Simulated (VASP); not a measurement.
# MoSeS in VASP: single point with PBEsol+D3(BJ)

Aim: the single point of MoSeS with PBEsol+D3(BJ).

All numbers are computed with VASP 6.6.1; they aren't measurements. Logs are shortened: lines on timing, memory, paths and dates and some standing lists are left out, and cuts for length are marked.

## (1) The cell of the first run

The cell holds a slab with vacuum, 3 atoms: a = 3.176 Å, b = 3.176 Å, c = 25.130 Å, α = 90.00°, β = 90.00°, γ = 120.00°.

## (2) Single point, PBEsol+D3(BJ)

File INCAR:

```
SYSTEM = MoSeS
  PREC = Accurate
  ENCUT = 400
  EDIFF = 1E-6
  ISMEAR = 0
  SIGMA = 0.04
  LREAL = .FALSE.
  LASPH = .TRUE.
  NELM = 120
  ALGO = Normal
  ISIF = 2
  LWAVE = .FALSE.
  LCHARG = .FALSE.
  LDIPOL = .TRUE.
  IDIPOL = 3
  DIPOL = 0.5 0.5 0.611
  GGA = PS
  IVDW = 12
  NBANDS = 20
  GGA_COMPAT = .FALSE.
  NELMDL = -8
```

File KPOINTS:

```
Automatic mesh
0
G
  12 12 1
  0 0 0
```

File POSCAR:

```
MoSeS
1.0
    3.1756135791      0.0000000000      0.0000000000
   -1.5878067895      2.7501620321      0.0000000000
    0.0000000000      0.0000000000     25.1298156220
S Mo Se
1 1 1
Direct
    0.6666666667      0.3333333333      0.5448893417
    0.3333333333      0.6666666667      0.6099980807
    0.6666666667      0.3333333333      0.6772644532
```

Potentials or basis: VASP PAW PBE potentials, release 64 (S, Mo_sv, Se).

On the command line:

```bash
$ cat potpaw_PBE.64/S/POTCAR potpaw_PBE.64/Mo_sv/POTCAR potpaw_PBE.64/Se/POTCAR > POTCAR
$ mpirun -np 1 vasp_std > vasp.out
```

OUTCAR:

```text
SYSTEM = MoSeS
   PREC = Accurate
   ENCUT = 400
   EDIFF = 1E-6
   ISMEAR = 0
   LREAL = .FALSE.
   LASPH = .TRUE.
   NELM = 120
   ISIF = 2
   GGA = PS
   IVDW = 12
   NELMDL = -8
 IVDW          = 12

 ion  position               nearest neighbor table
   1  0.667  0.333  0.545-   2 2.46   2 2.46   2 2.46
   2  0.333  0.667  0.610-   1 2.46   1 2.46   1 2.46   3 2.49   3 2.49   3 2.49
   3  0.667  0.333  0.677-   2 2.49   2 2.49   2 2.49

  LATTYP: Found a hexagonal cell.
 ALAT       =     3.1756135791
 C/A-ratio  =     7.9133732729

  Lattice vectors:

 A1 = (   3.1756135791,   0.0000000000,   0.0000000000)
 A2 = (  -1.5878067895,   2.7501620321,   0.0000000000)
 A3 = (   0.0000000000,   0.0000000000,  25.1298156220)

Analysis of symmetry for initial positions (statically):
=====================================================================
 Subroutine PRICEL returns:
 Original cell was already a primitive cell.

 Routine SETGRP: Setting up the symmetry group for a
 hexagonal supercell.

 Subroutine GETGRP returns: Found  6 space group operations
 (whereof  6 operations were pure point group operations)
 out of a pool of 24 trial point group operations.

The static configuration has the point symmetry C_3v.

Analysis of symmetry for dynamics (positions and initial velocities):
=====================================================================
 Subroutine PRICEL returns:
 Original cell was already a primitive cell.

 Routine SETGRP: Setting up the symmetry group for a
 hexagonal supercell.

 Subroutine GETGRP returns: Found  6 space group operations
 (whereof  6 operations were pure point group operations)
 out of a pool of 24 trial point group operations.

The dynamic configuration has the point symmetry C_3v.

 Subroutine INISYM returns: Found  6 space group operations
 (whereof  6 operations are pure point group operations),
 and found     1 'primitive' translations

----------------------------------------------------------------------------------------

                                     Primitive cell

  volume of cell :     219.4700

  direct lattice vectors                    reciprocal lattice vectors
     3.175613579  0.000000000  0.000000000     0.314899775  0.181807470  0.000000000
    -1.587806790  2.750162032  0.000000000     0.000000000  0.363614939  0.000000000
     0.000000000  0.000000000 25.129815622     0.000000000  0.000000000  0.039793368

  length of vectors
     3.175613579  3.175613579 25.129815622     0.363614939  0.363614939  0.039793368

  position of ions in fractional coordinates (direct lattice)
     0.666666667  0.333333333  0.544889342
     0.333333333  0.666666667  0.609998081
     0.666666667  0.333333333  0.677264453

  ion indices of the primitive-cell ions
   primitive index   ion index
                 1           1
                 2           2
                 3           3

----------------------------------------------------------------------------------------

 KPOINTS: Automatic mesh

Automatic generation of k-mesh.
 Grid dimensions read from file:
 generate k-points for:   12   12    1

 Generating k-lattice:

  Cartesian coordinates                     Fractional coordinates (reciprocal lattice)
     0.026241648  0.015150622  0.000000000     0.083333333  0.000000000  0.000000000
     0.000000000  0.030301245  0.000000000     0.000000000  0.083333333  0.000000000
     0.000000000  0.000000000  0.039793368     0.000000000  0.000000000  1.000000000

  Length of vectors
     0.030301245  0.030301245  0.039793368

  Shift w.r.t. Gamma in fractional coordinates (k-lattice)
     0.000000000  0.000000000  0.000000000

 Subroutine IBZKPT returns following result:
 ===========================================

 Found     19 irreducible k-points:

 Following reciprocal coordinates:
            Coordinates               Weight
  0.000000  0.000000  0.000000      1.000000
  0.083333  0.000000  0.000000      6.000000
  0.166667  0.000000  0.000000      6.000000
  0.250000  0.000000  0.000000      6.000000
  0.333333  0.000000  0.000000      6.000000
  0.416667  0.000000  0.000000      6.000000
[... 11 lines left out ...]
  0.333333  0.250000  0.000000     12.000000
  0.333333  0.333333  0.000000      2.000000
   k-points           NKPTS =     19   k-points in BZ     NKDIM =     19   number of bands    NBANDS=     20
   number of dos      NEDOS =    301   number of ions     NIONS =      3
   total plane-waves  NPLWV =  96768
   dimension x,y,z NGX =    24 NGY =   24 NGZ =  168
   dimension x,y,z NGXF=    48 NGYF=   48 NGZF=  336
   ions per type =               1   1   1
   NGX,Y,Z   is equivalent  to a cutoff of  12.56, 12.56, 11.11 a.u.
   NGXF,Y,Z  is equivalent  to a cutoff of  25.13, 25.13, 22.23 a.u.
 SYSTEM =  MoSeS
   PREC   = accura    normal or accurate (medium, high low for compatibility)
   ISTART =      0    job   : 0-new  1-cont  2-samecut
   ICHARG =      2    charge: 1-file 2-atom 10-const
   ISPIN  =      1    spin polarized calculation?
   LNONCOLLINEAR =      F non collinear calculations
   LSORBIT =      F    spin-orbit coupling
   LASPH  =      T    aspherical Exc in radial PAW
   ENCUT  =  400.0 eV  29.40 Ry    5.42 a.u.   5.18  5.18 40.98*2*pi/ulx,y,z
   NELM   =    120;   NELMIN=  2; NELMDL= -8     # of ELM steps
   EDIFF  = 0.1E-05   stopping-criterion for ELM
   LREAL  =      F    real-space projection
   EDIFFG = 0.1E-04   stopping-criterion for IOM
   NSW    =      0    number of steps for IOM
   IBRION =     -1    ionic relax: 0-MD 1-quasi-New 2-CG
   NFREE  =      0    steps in history (QN), initial steepest desc. (CG)
   ISIF   =      2    stress and relaxation
   ISYM   =      2    0-nonsym 1-usesym 2-fastsym
   POTIM  = 0.5000    time-step for ionic-motion
   TEBEG  =    0.0;   TEEND  =   0.0 temperature during run
   PSTRESS=    0.0 pullay stress
   NELECT =      26.0000    total number of electrons
   NUPDOWN=      -1.0000    fix difference up-down
   EMIN   =  10.00;   EMAX   =-10.00  energy-range for DOS
   EFERMI =   0.00;   METHOD = LEGACY
   ISMEAR =     0;   SIGMA  =   0.04  broadening in eV -4-tet -1-fermi 0-gaus
   EFERMI_NEDOS =   21; number of points for ismear=-14 and -15
   IALGO  =     38    algorithm
   IMIX   =      4    mixing-type and parameters
     AMIX     =   0.40;   BMIX     =  1.00
     AMIX_MAG =   1.60;   BMIX_MAG =  1.00
  volume/ion in A,a.u.               =      73.16       493.69
  Fermi-wavevector in a.u.,A,eV,Ry     =   0.804034  1.519403  8.795759  0.646470
  Thomas-Fermi vector in A             =   1.912014
   LORBIT       =      0    0 simple, 1 ext, 2 COOP (PROOUT), +10 PAW based schemes
   GGA     = PS    functional components
   LHFCALC =     F    Hartree Fock is set to
   AEXX    =    0.0000 exact exchange contribution
   IVDW    =    12    specifies the selected vdW correction
   LEPSILON=     F    determine dielectric tensor
   LRPA    =     F    only Hartree local field effects (RPA)
 non-spin polarized calculation
 Gauss-broadening in eV      SIGMA  =   0.04
  energy-cutoff  :      400.00
  volume of cell :      219.47
 maximum number of plane-waves:      4018
 NGX is ok and might be reduce to    24
   NGX = 11   NGY = 11   NGZ = 81

 dipolmoment           0.000000      0.000000      0.000018 electrons x Angstroem

 number of electron      25.9999998 magnetization

 dipolmoment           0.000000      0.000000     -0.030566 electrons x Angstroem

 Free energy of the ion-electron system (eV)
  ---------------------------------------------------
  ext. energy  EPLUGINS =         0.00000000
  ---------------------------------------------------
  free energy    TOTEN  =       -22.39028608 eV

  energy without entropy =      -22.39028608  energy(sigma->0) =      -22.39028608

 E-fermi :  -2.1734     XC(G=0):  -3.2081

 val. band max:       -2.4565561222   @ k =   0.3333   0.3333   0.0000
 cond. band min:      -0.8816001851   @ k =   0.1667   0.1667   0.0000
 fundamental gap:      1.5749559370
 Fermi energy:        -2.1733743127

 k-point     1 :       0.0000    0.0000    0.0000
  band No.  band energies     occupation
      1     -63.1790      2.00000
      2     -37.4025      2.00000
      3     -37.1202      2.00000
      4     -37.1202      2.00000
      5     -16.9056      2.00000
      6     -15.5498      2.00000
[... 12 lines left out ...]
     19       3.0410      0.00000
     20       3.1318      0.00000

 k-point     2 :       0.0833    0.0000    0.0000
  band No.  band energies     occupation
      1     -63.1765      2.00000
      2     -37.3973      2.00000
      3     -37.1459      2.00000
      4     -37.1260      2.00000
      5     -16.8003      2.00000
      6     -15.4904      2.00000
[... 12 lines left out ...]
     19       3.2015      0.00000
     20       3.2872      0.00000

 k-point     3 :       0.1667    0.0000    0.0000
  band No.  band energies     occupation
      1     -63.1694      2.00000
      2     -37.3832      2.00000
      3     -37.2159      2.00000
      4     -37.1420      2.00000
      5     -16.4987      2.00000
      6     -15.3198      2.00000
[... 12 lines left out ...]
     19       3.6117      0.00000
     20       3.7056      0.00000

 k-point     4 :       0.2500    0.0000    0.0000
  band No.  band energies     occupation
      1     -63.1598      2.00000
      2     -37.3640      2.00000
      3     -37.3104      2.00000
      4     -37.1640      2.00000
      5     -16.0462      2.00000
      6     -15.0629      2.00000
[... 314 lines left out ...]
 k-point    18 :       0.3333    0.2500    0.0000
  band No.  band energies     occupation
      1     -63.1369      2.00000
      2     -37.4303      2.00000
      3     -37.3179      2.00000
      4     -37.3167      2.00000
      5     -14.7287      2.00000
      6     -14.2293      2.00000
[... 12 lines left out ...]
     19       5.4130      0.00000
     20       6.4852      0.00000

 k-point    19 :       0.3333    0.3333    0.0000
  band No.  band energies     occupation
      1     -63.1356      2.00000
      2     -37.4003      2.00000
      3     -37.3623      2.00000
      4     -37.3152      2.00000
      5     -14.6465      2.00000
      6     -14.1638      2.00000
[... 12 lines left out ...]
     19       4.5791      0.00000
     20       6.8418      0.00000

------------------------ aborting loop because EDIFF is reached ----------------------------------------

 vacuum level on the upper side and lower side of the slab       (xc-potential included)        -0.320         0.299

 Edisp (eV)   -0.80601

 E8    (eV) :    -0.5398

  FORCE on cell =-STRESS in cart. coord.  units (eV):
  Direction    XX          YY          ZZ          XY          YZ          ZX
  --------------------------------------------------------------------------------------
  -------------------------------------------------------------------------------------
  Total      -0.82465    -0.82465    -2.51559    -0.00000     0.00000    -0.00000
  in kB      -6.02012    -6.02012   -18.36435    -0.00000     0.00000    -0.00000
  external pressure =      -10.13 kB  Pullay stress =        0.00 kB

 VOLUME and BASIS-vectors are now :
 -----------------------------------------------------------------------------
  energy-cutoff  :      400.00
  volume of cell :      219.47
      direct lattice vectors                 reciprocal lattice vectors
     3.175613579  0.000000000  0.000000000     0.314899775  0.181807470  0.000000000
    -1.587806790  2.750162032  0.000000000     0.000000000  0.363614939  0.000000000
     0.000000000  0.000000000 25.129815622     0.000000000  0.000000000  0.039793368

 POSITION                                       TOTAL-FORCE (eV/Angst)
 -----------------------------------------------------------------------------------
      1.58781      0.91672     13.69297        -0.000000      0.000000      1.583816
     -0.00000      1.83344     15.32914         0.000000     -0.000000     -1.697198
      1.58781      0.91672     17.01953        -0.000000     -0.000000      0.113382
 -----------------------------------------------------------------------------------
    total drift:                                0.000000     -0.000000      0.000043

  FREE ENERGIE OF THE ION-ELECTRON SYSTEM (eV)
  ---------------------------------------------------
  free  energy   TOTEN  =       -23.1962972020 eV

  energy  without entropy=      -23.1962972020  energy(sigma->0) =      -23.19629720

 vacuum level on the upper side and lower side of the slab         2.763         3.397
```

It took 52 s on 1 thread of Intel Xeon 6975P-C (Granite Rapids), shared host; peak memory 0.31 GiB.

Results:

* Free energy: -23.1963 eV
* Largest force: 1.697 eV/Å
* Band gap on the k mesh: 1.57 eV (least direct gap 1.86 eV)
* Dispersion energy per atom: -0.269 eV

Forces on the atoms (eV/Å):
```
S    0.000  0.000  1.584
Mo   0.000  0.000 -1.697
Se   0.000  0.000  0.113
```

Levels at points of the mesh, in eV from the valence-band top:
| k point | band 10 | band 11 | band 12 | band 13 | band 14 | band 15 | band 16 | band 17 |
| --- | --- | --- | --- | --- | --- | --- | --- | --- |
| (0.00, 0.00, 0.00) | -2.14 | -1.05 | -1.05 | -0.49 | 2.73 | 2.73 | 3.39 | 3.39 |
| (0.50, 0.00, 0.00) | -2.82 | -2.15 | -0.77 | -0.57 | 2.31 | 2.63 | 3.66 | 4.16 |

Caveat: the PAW data sets were made with another functional, which shifts forces and pressure a little.
